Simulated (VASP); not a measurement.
# LiNbO3 (C2/c) in VASP: single point with LDA

Aim: the single point of LiNbO3 with LDA.

All numbers are computed with VASP 6.6.1; they aren't measurements. Logs are shortened: lines on timing, memory, paths and dates and some standing lists are left out, and cuts for length are marked.

### 1 The cell of the first run

Symmetry: C2/c, No. 15, monoclinic system. The conventional cell has a = 5.353 Å, b = 8.421 Å, c = 9.035 Å, α = 90.00°, β = 97.86°, γ = 90.00°. Li (site symmetry 2) has 6 O at 1.85 to 2.37 Å within 2.5 Å. Li (site symmetry 2) has 6 O at 1.90 to 2.01 Å within 2.5 Å. Nb (site symmetry 1) has 6 O at 1.89 to 2.00 Å within 2.5 Å. O (site symmetry 1) has 2 Nb at 1.89 to 2.00 Å and 2 Li at 2.01 to 2.37 Å and 2 O at 2.58 to 2.65 Å within 2.7 Å. O (site symmetry 1) has 2 Nb at 1.93 to 1.96 Å and 2 Li at 2.01 to 2.05 Å and 4 O at 2.51 to 2.68 Å within 2.7 Å. Within 2.7 Å of O (site symmetry 1) lie 2 Li at 1.85 to 1.90 Å and 2 Nb at 1.94 to 1.99 Å and 4 O at 2.55 to 2.68 Å.

### 2 Single point, LDA (10.09 Å³/atom)

Contents of INCAR:

```
  ALGO = Normal
  EDIFF = 1E-7
  ENCUT = 520
  GGA = CA
  ISIF = 2
  ISMEAR = 0
  LASPH = True
  LCHARG = False
  LREAL = Auto
  LWAVE = False
  NBANDS = 84
  NELM = 60
  PREC = Accurate
  SIGMA = 0.02
```

Contents of KPOINTS:

```
k-points
0
Gamma
  6 6 4
```

Contents of POSCAR:

```
LiNbO3
1.0
    2.6747258861     -4.2106516085     -0.0938559696
    2.6747258861      4.2106516085     -0.0938559696
   -0.9215797493      0.0000000000      8.9880521795
Li Nb O
4 4 12
Direct
    0.6300144811      0.3699855189      0.7500000000
    0.7452393222      0.2547606778      0.2500000000
    0.2547606778      0.7452393222      0.7500000000
    0.3699855189      0.6300144811      0.2500000000
    0.8252751331      0.6801847073      0.4957597800
    0.3198152927      0.1747248669      0.0042402200
    0.1747248669      0.3198152927      0.5042402200
    0.6801847073      0.8252751331      0.9957597800
    0.1838920017      0.0111370986      0.6112385144
    0.9888629014      0.8161079983      0.8887614856
    0.6427211450      0.5206103711      0.1239901231
    0.4793896289      0.3572788550      0.3760098769
    0.0701791398      0.5702722443      0.3704826319
    0.9298208602      0.4297277557      0.6295173681
    0.5702722443      0.0701791398      0.8704826319
    0.4297277557      0.9298208602      0.1295173681
    0.0111370986      0.1838920017      0.1112385144
    0.8161079983      0.9888629014      0.3887614856
    0.5206103711      0.6427211450      0.6239901231
    0.3572788550      0.4793896289      0.8760098769
```

Potentials or basis: VASP PAW LDA potentials, release 64 (Li_sv, Nb_sv, O).

Started as:

```bash
$ cat potpaw_LDA.64/Li_sv/POTCAR potpaw_LDA.64/Nb_sv/POTCAR potpaw_LDA.64/O/POTCAR > POTCAR
$ mpirun -np 1 vasp_std > vasp.out
```

OUTCAR:

```text
EDIFF = 1E-7
   ENCUT = 520
   GGA = CA
   ISIF = 2
   ISMEAR = 0
   LASPH = True
   LREAL = Auto
   NELM = 60
   PREC = Accurate

 ion  position               nearest neighbor table
   1  0.630  0.370  0.750-  14 1.85  15 1.85  19 2.05  20 2.05
   2  0.745  0.255  0.250-  13 1.90  16 1.90  11 2.01  12 2.01  17 2.01  18 2.01
   3  0.255  0.745  0.750-  14 1.90  15 1.90  19 2.01  20 2.01   9 2.01  10 2.01
   4  0.370  0.630  0.250-  13 1.85  16 1.85  11 2.05  12 2.05
   5  0.825  0.680  0.496-  18 1.89  19 1.93  13 1.94  12 1.96  14 1.99   9 2.00   7 2.91   7 2.98
                             7 2.99
   6  0.320  0.175  0.004-  17 1.89  20 1.93  16 1.94  11 1.96  15 1.99  10 2.00   8 2.91   8 2.98
                             8 2.99
   7  0.175  0.320  0.504-   9 1.89  12 1.93  14 1.94  19 1.96  13 1.99  18 2.00   5 2.91   5 2.98
                             5 2.99
   8  0.680  0.825  0.996-  10 1.89  11 1.93  15 1.94  20 1.96  16 1.99  17 2.00   6 2.91   6 2.98
                             6 2.99
   9  0.184  0.011  0.611-   7 1.89   5 2.00   3 2.01
  10  0.989  0.816  0.889-   8 1.89   6 2.00   3 2.01
  11  0.643  0.521  0.124-   8 1.93   6 1.96   2 2.01   4 2.05
  12  0.479  0.357  0.376-   7 1.93   5 1.96   2 2.01   4 2.05
  13  0.070  0.570  0.370-   4 1.85   2 1.90   5 1.94   7 1.99
  14  0.930  0.430  0.630-   1 1.85   3 1.90   7 1.94   5 1.99
  15  0.570  0.070  0.870-   1 1.85   3 1.90   8 1.94   6 1.99
  16  0.430  0.930  0.130-   4 1.85   2 1.90   6 1.94   8 1.99
  17  0.011  0.184  0.111-   6 1.89   8 2.00   2 2.01
  18  0.816  0.989  0.389-   5 1.89   7 2.00   2 2.01
  19  0.521  0.643  0.624-   5 1.93   7 1.96   3 2.01   1 2.05
  20  0.357  0.479  0.876-   6 1.93   8 1.96   3 2.01   1 2.05

  LATTYP: Found a base centered monoclinic cell.
 ALAT       =     5.3527441593
 B/A-ratio  =     1.5732683959
 C/A-ratio  =     1.6879520016
 COS(beta)  =    -0.1368218199

  Lattice vectors:

 A1 = (   2.6747258861,  -4.2106516085,  -0.0938559696)
 A2 = (   2.6747258861,   4.2106516085,  -0.0938559696)
 A3 = (  -0.9215797493,   0.0000000000,   8.9880521795)

Analysis of symmetry for initial positions (statically):
=====================================================================
 Subroutine PRICEL returns:
 Original cell was already a primitive cell.

 Routine SETGRP: Setting up the symmetry group for a
 base centered monoclinic supercell.

 Subroutine GETGRP returns: Found  4 space group operations
 (whereof  2 operations were pure point group operations)
 out of a pool of  4 trial point group operations.

The static configuration has the point symmetry S_2 .
 The point group associated with its full space group is C_2h.

Analysis of symmetry for dynamics (positions and initial velocities):
=====================================================================
 Subroutine PRICEL returns:
 Original cell was already a primitive cell.

 Routine SETGRP: Setting up the symmetry group for a
 base centered monoclinic supercell.

 Subroutine GETGRP returns: Found  4 space group operations
 (whereof  2 operations were pure point group operations)
 out of a pool of  4 trial point group operations.

The dynamic configuration has the point symmetry S_2 .
 The point group associated with its full space group is C_2h.

 Subroutine INISYM returns: Found  4 space group operations
 (whereof  2 operations are pure point group operations),
 and found     1 'primitive' translations

----------------------------------------------------------------------------------------

                                     Primitive cell

  volume of cell :     201.7246

  direct lattice vectors                    reciprocal lattice vectors
     2.674725886 -4.210651609 -0.093855970     0.187610047 -0.118746466  0.019236384
     2.674725886  4.210651609 -0.093855970     0.187610047  0.118746466  0.019236384
    -0.921579749  0.000000000  8.988052180     0.003918162  0.000000000  0.111660555

  length of vectors
     4.989243878  4.989243878  9.035175218     0.222863841  0.222863841  0.111729278

  position of ions in fractional coordinates (direct lattice)
     0.630014481  0.369985519  0.750000000
     0.745239322  0.254760678  0.250000000
     0.254760678  0.745239322  0.750000000
     0.369985519  0.630014481  0.250000000
     0.825275133  0.680184707  0.495759780
     0.319815293  0.174724867  0.004240220
[... 12 lines left out ...]
     0.520610371  0.642721145  0.623990123
     0.357278855  0.479389629  0.876009877

  ion indices of the primitive-cell ions
   primitive index   ion index
                 1           1
                 2           2
                 3           3
                 4           4
                 5           5
                 6           6
[... 12 lines left out ...]
                19          19
                20          20

----------------------------------------------------------------------------------------

 KPOINTS: k-points

Automatic generation of k-mesh.
 Grid dimensions read from file:
 generate k-points for:    6    6    4

 Generating k-lattice:

  Cartesian coordinates                     Fractional coordinates (reciprocal lattice)
     0.031268341 -0.019791078  0.003206064     0.166666667  0.000000000 -0.000000000
     0.031268341  0.019791078  0.003206064     0.000000000  0.166666667 -0.000000000
     0.000979541  0.000000000  0.027915139    -0.000000000 -0.000000000  0.250000000

  Length of vectors
     0.037143973  0.037143973  0.027932320

  Shift w.r.t. Gamma in fractional coordinates (k-lattice)
     0.000000000  0.000000000  0.000000000

 Subroutine IBZKPT returns following result:
 ===========================================

 Found     47 irreducible k-points:

 Following reciprocal coordinates:
            Coordinates               Weight
  0.000000  0.000000  0.000000      1.000000
  0.166667 -0.000000  0.000000      4.000000
  0.333333  0.000000  0.000000      4.000000
  0.500000  0.000000  0.000000      2.000000
  0.166667  0.166667  0.000000      2.000000
  0.333333  0.166667  0.000000      4.000000
[... 16 lines left out ...]
 -0.333333  0.166667  0.250000      4.000000
 -0.166667  0.166667  0.250000      4.000000
 [... further k-points ...]
   k-points           NKPTS =     47   k-points in BZ     NKDIM =     47   number of bands    NBANDS=     84
   number of dos      NEDOS =    301   number of ions     NIONS =     20
   total plane-waves  NPLWV = 112000
   dimension x,y,z NGX =    40 NGY =   40 NGZ =   70
   dimension x,y,z NGXF=    80 NGYF=   80 NGZF=  140
   ions per type =               4   4  12
   NGX,Y,Z   is equivalent  to a cutoff of  13.33, 13.33, 12.88 a.u.
   NGXF,Y,Z  is equivalent  to a cutoff of  26.66, 26.66, 25.76 a.u.
 SYSTEM =  unknown system
   PREC   = accura    normal or accurate (medium, high low for compatibility)
   ISTART =      0    job   : 0-new  1-cont  2-samecut
   ICHARG =      2    charge: 1-file 2-atom 10-const
   ISPIN  =      1    spin polarized calculation?
   LNONCOLLINEAR =      F non collinear calculations
   LSORBIT =      F    spin-orbit coupling
   LASPH  =      T    aspherical Exc in radial PAW
   ENCUT  =  520.0 eV  38.22 Ry    6.18 a.u.   9.28  9.28 16.80*2*pi/ulx,y,z
   NELM   =     60;   NELMIN=  2; NELMDL= -5     # of ELM steps
   EDIFF  = 0.1E-06   stopping-criterion for ELM
   LREAL  =      T    real-space projection
   EDIFFG = 0.1E-05   stopping-criterion for IOM
   NSW    =      0    number of steps for IOM
   IBRION =     -1    ionic relax: 0-MD 1-quasi-New 2-CG
   NFREE  =      0    steps in history (QN), initial steepest desc. (CG)
   ISIF   =      2    stress and relaxation
   ISYM   =      2    0-nonsym 1-usesym 2-fastsym
   POTIM  = 0.5000    time-step for ionic-motion
   TEBEG  =    0.0;   TEEND  =   0.0 temperature during run
   PSTRESS=    0.0 pullay stress
   NELECT =     136.0000    total number of electrons
   NUPDOWN=      -1.0000    fix difference up-down
   EMIN   =  10.00;   EMAX   =-10.00  energy-range for DOS
   EFERMI =   0.00;   METHOD = LEGACY
   ISMEAR =     0;   SIGMA  =   0.02  broadening in eV -4-tet -1-fermi 0-gaus
   EFERMI_NEDOS =   21; number of points for ismear=-14 and -15
   IALGO  =     38    algorithm
   IMIX   =      4    mixing-type and parameters
     AMIX     =   0.40;   BMIX     =  1.00
     AMIX_MAG =   1.60;   BMIX_MAG =  1.00
  volume/ion in A,a.u.               =      10.09        68.07
  Fermi-wavevector in a.u.,A,eV,Ry     =   1.435495  2.712691 28.036770  2.060644
  Thomas-Fermi vector in A             =   2.554787
   LORBIT       =      0    0 simple, 1 ext, 2 COOP (PROOUT), +10 PAW based schemes
   GGA     = CA    functional components
   LHFCALC =     F    Hartree Fock is set to
   AEXX    =    0.0000 exact exchange contribution
   IVDW    =     0    specifies the selected vdW correction
   LEPSILON=     F    determine dielectric tensor
   LRPA    =     F    only Hartree local field effects (RPA)
 non-spin polarized calculation
 Gauss-broadening in eV      SIGMA  =   0.02
  energy-cutoff  :      520.00
  volume of cell :      201.72
 maximum number of plane-waves:      5458
 NGX is ok and might be reduce to    40
   NGX = 19   NGY = 19   NGZ = 33

 number of electron     136.0000021 magnetization

 Free energy of the ion-electron system (eV)
  ---------------------------------------------------
  ext. energy  EPLUGINS =         0.00000000
  ---------------------------------------------------
  free energy    TOTEN  =      -172.95136328 eV

  energy without entropy =     -172.95136328  energy(sigma->0) =     -172.95136328

 E-fermi :   3.8110     XC(G=0): -11.4881

 val. band max:        3.7126031050   @ k =  -0.1667   0.1667   0.0000
 cond. band min:       7.3141237921   @ k =   0.5000   0.0000   0.5000
 fundamental gap:      3.6015206871
 Fermi energy:         3.8109801236

 k-point     1 :       0.0000    0.0000    0.0000
  band No.  band energies     occupation
      1     -50.1760      2.00000
      2     -50.1758      2.00000
      3     -50.0340      2.00000
      4     -50.0339      2.00000
      5     -37.4976      2.00000
      6     -37.4972      2.00000
[... 72 lines left out ...]
     79       8.6686      0.00000
[... 1908 lines left out ...]
     79       8.7268      0.00000
     80       8.8486      0.00000

 [... further k-points ...]

 [bands above 80 left out]

------------------------ aborting loop because EDIFF is reached ----------------------------------------

  FORCE on cell =-STRESS in cart. coord.  units (eV):
  Direction    XX          YY          ZZ          XY          YZ          ZX
  --------------------------------------------------------------------------------------
  -------------------------------------------------------------------------------------
  Total       15.6738226     15.6502674     15.5501860      0.0000000      0.0000000     -0.0712720
  in kB      124.4877762    124.3006913    123.5058043      0.0000000      0.0000000     -0.5660705
  external PRESSURE =     124.0980906 kB  Pullay stress =       0.0000000 kB

 VOLUME and BASIS-vectors are now :
 -----------------------------------------------------------------------------
  energy-cutoff  :      520.00
  volume of cell :      201.72
      direct lattice vectors                 reciprocal lattice vectors
     2.674725886 -4.210651609 -0.093855970     0.187610047 -0.118746466  0.019236384
     2.674725886  4.210651609 -0.093855970     0.187610047  0.118746466  0.019236384
    -0.921579749  0.000000000  8.988052180     0.003918162  0.000000000  0.111660555

 POSITION                                       TOTAL-FORCE (eV/Angst)
 -----------------------------------------------------------------------------------
      1.98354     -1.09489      6.64718        -0.000000      0.001083     -0.000000
      2.44433     -2.06523      2.15316        -0.000000      0.001165     -0.000000
      1.98354      2.06523      6.64718        -0.000000     -0.001165     -0.000000
      2.44433      1.09489      2.15316        -0.000000     -0.001083     -0.000000
      3.56981     -0.61093      4.31462         0.003711     -0.014426      0.009620
      1.31885     -0.61093     -0.00830        -0.003711     -0.014426     -0.009620
[... 12 lines left out ...]
      2.53654      0.51417      5.49927         0.015805      0.019270      0.027875
      1.43055      0.51417      7.79510        -0.015805      0.019270     -0.027875
 -----------------------------------------------------------------------------------
    total drift:                                0.000000      0.000000     -0.000000

  FREE ENERGIE OF THE ION-ELECTRON SYSTEM (eV)
  ---------------------------------------------------
  free  energy   TOTEN  =      -172.9513632796 eV

  energy  without entropy=     -172.9513632796  energy(sigma->0) =     -172.95136328
```

Wall time 36 min (1 thread of Intel Xeon Platinum 8488C (Sapphire Rapids), shared host); peak memory 0.59 GiB.

What came out:

| Item | Value |
| --- | --- |
| Free energy | -172.9514 eV |
| Largest force | 0.047 eV/Å |
| Band gap on the k mesh | 3.60 eV (least direct gap 3.74 eV) |

Forces in eV/Å, atoms in the order of the input:
```
Li   0.000  0.001  0.000
Li   0.000  0.001  0.000
Li   0.000 -0.001  0.000
Li   0.000 -0.001  0.000
Nb   0.004 -0.014  0.010
Nb  -0.004 -0.014 -0.010
Nb  -0.004  0.014 -0.010
Nb   0.004  0.014  0.010
O   -0.005 -0.035  0.031
O    0.005 -0.035 -0.031
O    0.016 -0.019  0.028
O   -0.016 -0.019 -0.028
O    0.020 -0.001 -0.008
O   -0.020  0.001  0.008
O    0.020  0.001 -0.008
O   -0.020 -0.001  0.008
O   -0.005  0.035  0.031
O    0.005  0.035 -0.031
O    0.016  0.019  0.028
O   -0.016  0.019 -0.028
```

Levels at points of the mesh, in eV from the valence-band top:
```csv
k point,band 66,band 67,band 68,band 69,band 70,band 71
"(0.00, 0.00, 0.00)",-0.22,-0.18,-0.10,4.10,4.10,4.24
"(0.50, 0.00, 0.00)",-0.39,-0.28,-0.17,3.67,3.71,3.84
"(0.50, 0.50, 0.00)",-0.43,-0.27,-0.26,3.64,3.86,4.06
"(0.00, 0.00, 0.50)",-0.27,-0.20,-0.20,4.08,4.08,4.31
"(0.50, 0.00, 0.50)",-0.35,-0.22,-0.14,3.60,3.80,3.91
"(0.50, 0.50, 0.50)",-0.38,-0.24,-0.24,3.77,3.77,4.06
```

Caveat: the cutoff is under 1.25 times the usual one of these potentials, so pressure, stress and relaxed cells hold a basis-set (Pulay) error.
